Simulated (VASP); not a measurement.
## Ta: single point with PBE

The system is Ta.

```xyz
2
Lattice="1.7137 -2.3861 0.0000 1.7137 2.3861 0.0000 0.0000 0.0000 4.7930" Properties=species:S:1:pos:R:3 pbc="T T T"
Ta    0.8569    1.1930    1.2679
Ta    0.8569   -1.1930    3.5251
```

This cell differs from its parent crystal: atoms taken out.

| Property | Result |
| --- | --- |
| Program | VASP 6.6.1 |
| Task | single point |
| Functional | PBE |
| Potentials or basis | VASP PAW PBE potentials, release 64 (Ta_pv) |
| Cutoff | 520 eV |
| k mesh | 6 × 6 × 4 |
| Occupations | gaussian, width 0.1 eV |
| Spin | no spin polarisation |

| Item | Value |
| --- | --- |
| Pressure | -9.9 GPa |
| Largest force | 0.526 eV/Å |
| Band gap on the k mesh | zero (bands 11 and 12 overlap by 2.27 eV) |

Forces in eV/Å, atoms in the order of the input:
```
Ta   0.000  0.000 -0.526
Ta   0.000  0.000  0.526
```

Stress tensor (GPa, compression positive):
```
 -9.72   0.00   0.00
  0.00  -8.88   0.00
  0.00   0.00 -11.02
```

Levels at points of the mesh, in eV from the Fermi level:
```csv
k point,band 8,band 9,band 10,band 11,band 12,band 13,band 14,band 15
"(0.00, 0.00, 0.00)",-4.03,-1.47,0.59,0.65,0.67,1.55,3.58,3.71
"(0.50, 0.00, 0.00)",-2.97,-1.25,-1.25,-0.54,-0.54,3.32,3.32,4.27
"(0.50, 0.50, 0.00)",-3.38,-3.32,-1.45,1.35,3.69,4.38,6.10,6.16
"(0.00, 0.00, 0.50)",-5.29,-0.82,-0.62,-0.24,0.62,2.42,3.17,3.48
"(0.50, 0.00, 0.50)",-4.03,-1.26,-1.26,1.23,1.23,3.44,3.44,4.44
"(0.50, 0.50, 0.50)",-2.65,-1.92,-1.42,0.43,1.39,1.50,1.97,6.46
```

It took 23 s on 1 thread of Intel(R) Xeon(R) 6975P-C (Granite Rapids), on a shared host, peak memory 0.16 GiB.

Caveat: the k points lie up to 0.38 Å⁻¹ apart, too coarse for converged energies and pressures of a metal; the cell differs from its parent crystal (atoms taken out); spin-orbit coupling is left out, which moves the levels of the heavy elements.
